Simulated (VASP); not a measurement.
# BN (I-4m2) in VASP: notebook, part 2 of 2

VASP 6.6.1.

### 3 Single point, r2SCAN

Contents of POSCAR:

```
BN
1.0
    0.0000000000      1.7563072008      1.9319379209
    1.7563072008      0.0000000000      1.9319379209
    1.7563072008      1.7563072008      0.0000000000
B N
1 1
Direct
    0.0000000000      0.0000000000      0.0000000000
    0.7500000000      0.7500000000      0.7500000000
```

Contents of INCAR.step1:

```
PREC     = Accurate       # precision mode
ENCUT    = 1460           # plane-wave cutoff, eV
ISMEAR   = 0              # smearing method
SIGMA    = 0.05           # smearing width, eV
LREAL    = F              # projectors in reciprocal space
LASPH    = T              # aspherical terms in the spheres
NELM     = 120            # most SCF steps
NBANDS   = 11             # bands
GGA      = PE             # functional
ALGO     = Normal         # electronic algorithm
EDIFF    = 1E-5           # SCF threshold, eV
LWAVE    = T              # write WAVECAR
LCHARG   = F              # write CHGCAR
GGA_COMPAT= F
```

Contents of INCAR.step2:

```
PREC     = Accurate       # precision mode
ENCUT    = 1460           # plane-wave cutoff, eV
EDIFF    = 1E-6           # SCF threshold, eV
ISMEAR   = 0              # smearing method
SIGMA    = 0.05           # smearing width, eV
LREAL    = F              # projectors in reciprocal space
LASPH    = T              # aspherical terms in the spheres
NELM     = 120            # most SCF steps
ALGO     = Normal         # electronic algorithm
ISIF     = 2              # what is computed and relaxed
LWAVE    = F              # write WAVECAR
LCHARG   = T              # write CHGCAR
METAGGA  = R2SCAN         # meta-GGA
LMIXTAU  = T            
LELF     = T              # ELF
LVHAR    = T            
NBANDS   = 11             # bands
ISTART   = 1            
GGA_COMPAT= F
```

Contents of KPOINTS:

```
regular mesh
0
Gamma
  12 12 12
```

Potentials or basis: VASP PAW PBE potentials, release 64 (B_h, N_h).

The run is started by

```console
cat potpaw_PBE.64/B_h/POTCAR potpaw_PBE.64/N_h/POTCAR > POTCAR
cp INCAR.step1 INCAR
mpirun -np 1 vasp_std > vasp.out
cp INCAR.step2 INCAR
mpirun -np 1 vasp_std > vasp.out
```

OUTCAR:

```text
PREC = Accurate
   ENCUT = 1460
   EDIFF = 1E-6
   ISMEAR = 0
   LREAL = F
   LASPH = T
   NELM = 120
   ISIF = 2
   METAGGA = R2SCAN
   ISTART = 1

 ion  position               nearest neighbor table
   1  0.000  0.000  0.000-
   2  0.750  0.750  0.750-

  LATTYP: Found a body centered tetragonal cell.
 ALAT       =     2.4837934631
 C/A-ratio  =     1.5556349186

  Lattice vectors:

 A1 = (  -1.7563072008,   0.0000000000,   1.9319379209)
 A2 = (   1.7563072008,   0.0000000000,   1.9319379209)
 A3 = (   0.0000000000,   1.7563072008,  -1.9319379209)

Analysis of symmetry for initial positions (statically):
=====================================================================
 Subroutine PRICEL returns:
 Original cell was already a primitive cell.

 Routine SETGRP: Setting up the symmetry group for a
 body centered tetragonal supercell.

 Subroutine GETGRP returns: Found  8 space group operations
 (whereof  8 operations were pure point group operations)
 out of a pool of 16 trial point group operations.

The static configuration has the point symmetry D_2d.

Analysis of symmetry for dynamics (positions and initial velocities):
=====================================================================
 Subroutine PRICEL returns:
 Original cell was already a primitive cell.

 Routine SETGRP: Setting up the symmetry group for a
 body centered tetragonal supercell.

 Subroutine GETGRP returns: Found  8 space group operations
 (whereof  8 operations were pure point group operations)
 out of a pool of 16 trial point group operations.

The dynamic configuration has the point symmetry D_2d.

 Subroutine INISYM returns: Found  8 space group operations
 (whereof  8 operations are pure point group operations),
 and found     1 'primitive' translations

[... 110 lines left out ...]
   EFERMI_NEDOS =   21; number of points for ismear=-14 and -15
   IALGO  =     38    algorithm
   IMIX   =      4    mixing-type and parameters
     AMIX     =   0.40;   BMIX     =  1.00
     AMIX_MAG =   1.60;   BMIX_MAG =  1.00
  volume/ion in A,a.u.               =       5.96        40.22
  Fermi-wavevector in a.u.,A,eV,Ry     =   1.433387  2.708709 27.954506  2.054598
  Thomas-Fermi vector in A             =   2.552911
   LORBIT       =      0    0 simple, 1 ext, 2 COOP (PROOUT), +10 PAW based schemes
   METAGGA = R2SCAN    functional components
   LHFCALC =     F    Hartree Fock is set to
   AEXX    =    0.0000 exact exchange contribution
   IVDW    =     0    specifies the selected vdW correction
   LEPSILON=     F    determine dielectric tensor
   LRPA    =     F    only Hartree local field effects (RPA)
 non-spin polarized calculation
 Gauss-broadening in eV      SIGMA  =   0.05
  energy-cutoff  :     1460.00
  volume of cell :       11.92
 maximum number of plane-waves:      1534
 NGX is ok and might be reduce to    36

 number of electron       8.0000000 magnetization

 Free energy of the ion-electron system (eV)
  ---------------------------------------------------
  ext. energy  EPLUGINS =         0.00000000
  ---------------------------------------------------
  free energy    TOTEN  =       -19.04379564 eV

  energy without entropy =      -19.04379564  energy(sigma->0) =      -19.04379564

 E-fermi :   9.3857     XC(G=0): -13.7155

 val. band max:        9.1885195079   @ k =   0.0000   0.0000   0.0000
 cond. band min:      13.2931722284   @ k =   0.5000   0.0000   0.5000
 fundamental gap:      4.1046527204
 Fermi energy:         9.3857291481

 k-point     1 :       0.0000    0.0000    0.0000
  band No.  band energies     occupation
      1     -12.3582      2.00000
      2       8.0725      2.00000
      3       9.1885      2.00000
      4       9.1885      2.00000
      5      18.1696      0.00000
      6      18.1696      0.00000
      7      18.8698      0.00000
      8      19.6229      0.00000
      9      34.1369      0.00000
     10      34.8498      0.00000
     11      35.5788      0.00000
[... 309 lines left out ...]
 k-point    24 :      -0.4167    0.1667    0.0000
  band No.  band energies     occupation
      1      -7.7128      2.00000
      2      -1.5404      2.00000
      3       3.7296      2.00000
      4       7.0724      2.00000
      5      19.5762      0.00000
      6      21.0801      0.00000
      7      22.1778      0.00000
      8      25.3509      0.00000
      9      31.9443      0.00000
     10      35.4870      0.00000
     11      36.4301      0.00000

 [... further k-points ...]
[... 5 lines left out ...]
  --------------------------------------------------------------------------------------
  -------------------------------------------------------------------------------------
  Total        1.3096834      1.3096834     -3.8487672      0.0000000      0.0000000      0.0000000
  in kB      176.0567836    176.0567836   -517.3781678      0.0000000      0.0000000      0.0000000
  external PRESSURE =     -55.0882002 kB  Pullay stress =       0.0000000 kB

 VOLUME and BASIS-vectors are now :
 -----------------------------------------------------------------------------
  energy-cutoff  :     1460.00
  volume of cell :       11.92
      direct lattice vectors                 reciprocal lattice vectors
     0.000000000  1.756307201  1.931937921    -0.284688237  0.284688237  0.258807488
     1.756307201  0.000000000  1.931937921     0.284688237 -0.284688237  0.258807488
     1.756307201  1.756307201  0.000000000     0.284688237  0.284688237 -0.258807488

 POSITION                                       TOTAL-FORCE (eV/Angst)
 -----------------------------------------------------------------------------------
      0.00000      0.00000      0.00000        -0.000000     -0.000000      0.000000
      2.63446      2.63446      2.89791         0.000000      0.000000     -0.000000
 -----------------------------------------------------------------------------------
    total drift:                                0.000140      0.000140     -0.000687

  FREE ENERGIE OF THE ION-ELECTRON SYSTEM (eV)
  ---------------------------------------------------
  free  energy   TOTEN  =       -19.0437956396 eV

  energy  without entropy=      -19.0437956396  energy(sigma->0) =      -19.04379564
```

Wall time 4.9 min (1 thread of Intel Xeon Platinum 8259CL at 2.50GHz (Skylake/Cascade Lake), shared host); peak memory 0.25 GiB.

What came out:

```yaml
Free_energy: -19.0438 eV
Pressure: -5.5 GPa
Band_gap_on_the_k_mesh: 4.10 eV (least direct gap 8.91 eV)
```

Caveat: the stress differs along the axes, from -52 to 18 GPa; the PAW data sets were made with another functional, which shifts forces and pressure a little. A k mesh can miss the band edges.
